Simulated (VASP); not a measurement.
Input of a VASP 6.6.1 run:

The input INCAR:

```
SYSTEM = Cd2TeO
PREC = Accurate ; ENCUT = 600
EDIFF = 1E-6 ; ISMEAR = 0
SIGMA = 0.2 ; LREAL = .False.
LASPH = .True. ; NELM = 120
ALGO = Normal ; ISIF = 2
LWAVE = .False. ; LCHARG = .False.
GGA = PE ; NBANDS = 46
GGA_COMPAT = .False.
```

KPOINTS

```
regular mesh
0
Gamma
  4 4 4
  0 0 0
```

The input POSCAR:

```
Cd2TeO
1.0
    5.8860247851      0.0039464490     -0.0010552071
    0.0040123624      5.8725967496      0.0021040584
   -2.9459725123     -2.9364748767      5.6888670784
Cd Te O
4 2 2
Direct
    0.1254731445      0.2161639228      0.7501960846
    0.6252600553      0.5335098216      0.7502277916
    0.4656559758      0.8753061517      0.2497941877
    0.7842135274      0.3752361621      0.2503949886
   -0.0006077541     -0.0000366736     -0.0004610171
    0.2500037675      0.7497915139      0.4997817069
    0.4999849565      0.5002023272      0.0000833598
    0.7500163272      0.2498267742      0.4999828978
```

Potentials or basis: VASP PAW PBE potentials, release 64 (Cd, Te, O).

Run with:

```console
$ cat potpaw_PBE.64/Cd/POTCAR potpaw_PBE.64/Te/POTCAR potpaw_PBE.64/O/POTCAR > POTCAR
$ mpirun -np 1 vasp_std > vasp.out
```

Q: What does it give for the pressure?

A: 0.3 GPa.

Q: What does it give for the largest force?

A: 0.049 eV/Å.

Q: Estimate the band gap on the k mesh.

A: Zero (bands 36 and 37 overlap by 0.08 eV).

Forces in eV/Å, atoms in the order of the input:
```
Cd  -0.001 -0.048 -0.003
Cd  -0.002  0.049 -0.001
Cd  -0.048 -0.002  0.004
Cd   0.049  0.000  0.001
Te   0.001 -0.001  0.000
Te   0.000  0.001  0.000
O    0.000 -0.001 -0.001
O    0.000  0.001  0.000
```

Caveat: semilocal functionals underestimate gaps, and a narrow one can read as zero; spin-orbit coupling is left out, which moves the levels of the heavy elements.

Timing: the PBE single point behind this (8 atoms in its input) needed 6.9 min on one MPI rank of virtual AMD Turin. The host was shared with other jobs, which can slow a run.
